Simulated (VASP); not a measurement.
Wanted: the native input for a VASP 6.6.1 run.

```
Task                   : single point
Functional             : PBE
Dispersion             : D3(BJ)
Potentials or basis    : VASP PAW PBE potentials, release 64 (C)
Cutoff                 : 520 eV
k mesh                 : 18 × 18 × 6
Occupations            : gaussian, width 0.15 eV
Spin                   : no spin polarisation
Dipole correction      : no
Further INCAR settings : ALGO = Normal; EDIFF = 1e-07; NBANDS = 16
```

The structure of C lies in POSCAR:

```
C
1.0
    2.2938665104      0.0000000000      0.0000000000
   -1.1469332552      2.1360716891      0.0000000000
    0.0000000000      0.0000000000      8.5653080463
C
4
Direct
   -0.0576914494      0.0000000000      0.0025000000
    0.0576914494      0.0000000000      0.5025000000
    0.2756407870      0.6666666667      0.0025000000
    0.7243592130      0.3333333333      0.5025000000
```

One way to write it, as run:

INCAR

```
PREC = Accurate ; ENCUT = 520
EDIFF = 1E-7 ; ISMEAR = 0
SIGMA = 0.15 ; LREAL = F
LASPH = T ; NELM = 80
ALGO = Normal ; ISIF = 2
LWAVE = F ; LCHARG = F
GGA = PE ; IVDW = 12
NBANDS = 16
```

KPOINTS

```
regular mesh
0
Gamma
  18 18 6
```

Potentials or basis: VASP PAW PBE potentials, release 64 (C).

Run with:

```sh
$ cat potpaw_PBE.64/C/POTCAR > POTCAR
$ mpirun -np 1 vasp_std > vasp.out
```

It gave:

| Item | Value |
| --- | --- |
| Pressure | 29.6 GPa |
| Largest force | 1.372 eV/Å |
| Dispersion energy per atom | -0.114 eV |

Caveat: the stress differs along the axes, from -2 to 77 GPa; forces of over 1 eV/Å act on the atoms, so gaps and moduli don't describe the material at rest.

Wall time 11 min on 1 thread of Intel Xeon 8259CL, with other jobs on the host, peak memory 0.42 GiB.
